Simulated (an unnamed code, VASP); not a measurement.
# KLiF2: VASP beside the unnamed code

The input INCAR:

```
  PREC = Accurate
  ENCUT = 520
  EDIFF = 1E-6
  ISMEAR = 0
  SIGMA = 0.01
  LREAL = False
  LASPH = True
  NELM = 80
  ALGO = Normal
  ISIF = 2
  LWAVE = False
  LCHARG = True
  GGA = PE
  LELF = True
  LVHAR = True
  NBANDS = 21
```

Contents of KPOINTS:

```
regular mesh
0
Gamma
  8 8 8
```

File POSCAR:

```
KLiF2
1.0
    1.6652037172      0.9614058144      5.7009297144
   -1.6652037172      0.9614058144      5.7009297144
    0.0000000000     -1.9228116288      5.7009297144
Li K F
1 1 2
Direct
    1.0000000000      0.0000000000      0.0000000000
    0.5000000000      0.5000000000      0.5000000000
    0.2680733507      0.2680733507      0.2680733507
    0.7319266493      0.7319266493      0.7319266493
```

Input for the unnamed code:

```yaml
crystal:
  lattice:
    - [1.6652037172, 0.9614058144, 5.7009297144]
    - [-1.6652037172, 0.9614058144, 5.7009297144]
    - [0.0, -1.9228116288, 5.7009297144]
  atoms:
    - { symbol: Li, position: [1.0, 0.0, 0.0] }
    - { symbol: K, position: [0.5, 0.5, 0.5] }
    - { symbol: F, position: [0.2680733507, 0.2680733507, 0.2680733507] }
    - { symbol: F, position: [0.7319266493, 0.7319266493, 0.7319266493] }
kpoints:
  mp_grid: { grid: [8, 8, 8] }
hamiltonian:
  xc: pbe
scf:
  occupations: { method: fixed }
  n_extra_bands: 5
output:
  forces: true
  stress: true
  eigenvalues: true
```

Alike in both runs: task single point; functional PBE; k mesh 8 × 8 × 8; no spin polarisation.

```csv
,VASP,unnamed code
version,VASP 6.6.1,unnamed code
potentials or method,"VASP PAW PBE potentials, release 64 (Li_sv, K_sv, F)","plane waves, PAW"
plane-wave cutoff (eV),520,420
occupations,"gaussian, width 0.01 eV",fixed
valence electrons in the cell,26,26
```

|  | VASP | unnamed code | unnamed code less VASP |
| --- | --- | --- | --- |
| gap on the k mesh at the Fermi level (eV) | 6.42 | 6.43 | +0.014 |
| rms of the force components (eV/Å) | 0.011 | 0.001 | -0.0106 |

Atom by atom the forces differ by 0.011 eV/Å (rms over components).

Noted on VASP's run: the cutoff is under 1.25 times that of the potentials, so the pressure is a little rough.

Cost of the runs:

|  | VASP | unnamed code |
| --- | --- | --- |
| wall time | not given | 1.7 s |
| run on | 1 core | 2 threads |
| processor | Intel Xeon 8259CL | Arm Neoverse V1 |
| launch command | `mpirun -np 1 vasp_std > vasp.out` | `dft run input.yaml --threads 2 --pin off --max-ram 2764MiB --backend cpu --events-out ev --progress --plain --runs-dir out` |

Each time is that of a single run on a host shared with other jobs, which can slow it. A time includes anything else that the run computed. The unnamed code was a development build. These times show the scale of the cost.
